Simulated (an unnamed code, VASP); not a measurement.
# One calculation of RuBrF, two programs

POSCAR

```
RuBrF
1.0
    3.5455365902      0.0000000000      0.0000000000
   -1.7727682951      3.0705247572      0.0000000000
    0.0000000000      0.0000000000     29.3088474904
Ru F Br
1 1 1
Direct
    0.0000000000      0.0000000000      0.3100824684
    0.3333333333      0.6666666667      0.3436555290
    0.6666666667      0.3333333333      0.2674855345
```

INCAR.step1

```
ALGO     = Normal         # electronic algorithm
DIPOL    = 0.5 0.5 0.307
EDIFF    = 1E-4           # SCF threshold, eV
ENCUT    = 520            # plane-wave cutoff, eV
GGA      = PE             # functional
IDIPOL   = 3            
ISMEAR   = 0              # smearing method
LASPH    = T              # aspherical terms in the spheres
LCHARG   = F              # write CHGCAR
LDIPOL   = T            
LREAL    = F              # projectors in reciprocal space
LWAVE    = T              # write WAVECAR
NBANDS   = 21             # bands
NELM     = 100            # most SCF steps
PREC     = Accurate       # precision mode
SIGMA    = 0.01           # smearing width, eV
```

File INCAR.step2:

```
ALGO     = Normal         # electronic algorithm
DIPOL    = 0.5 0.5 0.307
EDIFF    = 1E-6           # SCF threshold, eV
ENCUT    = 520            # plane-wave cutoff, eV
IDIPOL   = 3            
ISIF     = 2              # what is computed and relaxed
ISMEAR   = 0              # smearing method
ISTART   = 1            
LASPH    = T              # aspherical terms in the spheres
LCHARG   = F              # write CHGCAR
LDIPOL   = T            
LMIXTAU  = T            
LREAL    = F              # projectors in reciprocal space
LWAVE    = F              # write WAVECAR
METAGGA  = R2SCAN         # meta-GGA
NBANDS   = 21             # bands
NELM     = 100            # most SCF steps
PREC     = Accurate       # precision mode
SIGMA    = 0.01           # smearing width, eV
```

KPOINTS

```
k-points
0
Gamma
  12 12 1
```

Input for the unnamed code:

```yaml
crystal:
  lattice:
    - [3.5455365902, 0.0, 0.0]
    - [-1.7727682951, 3.0705247572, 0.0]
    - [0.0, 0.0, 29.3088474904]
  atoms:
    - { symbol: Ru, position: [0.0, 0.0, 0.3100824684] }
    - { symbol: F, position: [0.3333333333, 0.6666666667, 0.343655529] }
    - { symbol: Br, position: [0.6666666667, 0.3333333333, 0.2674855345] }
  periodic: [true, true, false]
kpoints:
  mp_grid: { grid: [12, 12, 1] }
  band_path:
    path:
      - [0.0, 0.0, 0.0]
      - [0.5, 0.0, 0.0]
      - [0.3333333333, 0.3333333333, 0.0]
      - [0.2666666667, 0.2666666667, 0.0]
    npoints: 1
hamiltonian:
  xc: r2scan
scf:
  occupations: { method: fixed }
  n_extra_bands: 4
output:
  forces: true
  stress: true
  eigenvalues: true
  write_density: true
  write_potential: true
  elf: true
  volumetric_format: npy
```

Alike in both runs: task single point; functional r2SCAN; k mesh 12 × 12 × 1; no spin polarisation.

|  | VASP | unnamed code |
| --- | --- | --- |
| version | VASP 6.6.1 | unnamed code |
| potentials or method | VASP PAW PBE potentials, release 64 (Ru_pv, F, Br) | plane waves, PAW |
| plane-wave cutoff (eV) | 520 | 500 |
| occupations | gaussian, width 0.01 eV | fixed |
| valence electrons in the cell | 28 | 30 |

VASP gave:

| Quantity | Value |
| --- | --- |
| gap on the k mesh at the Fermi level (eV) | 1.49 |
| rms of the force components (eV/Å) | 0.014 |

Task: Which values does the unnamed code return?

Result: gap on the k mesh at the Fermi level (eV): 1.49; rms of the force components (eV/Å): 0.002.

VASP's potentials were made for PBE, not for r2SCAN. Atom by atom the forces differ by 0.012 eV/Å (rms over components). VASP's potentials hold 28 valence electrons a cell and the unnamed code's 30, so a difference there can come from the potentials and not from the codes. The unnamed code's warnings: xc potential rough in thin density.

Time and hardware:

- unnamed code: 6.3 s of wall time on 4 threads of an Intel Xeon 6975P-C (Granite Rapids), started by `dft run input.yaml --threads 4 --pin off --max-ram 5529MiB --backend cpu --events-out ev --progress --plain --runs-dir out`.

Each time is that of a single run on a shared host, so it is rough. A run may also have computed things that aren't shown. The unnamed code was a development build.
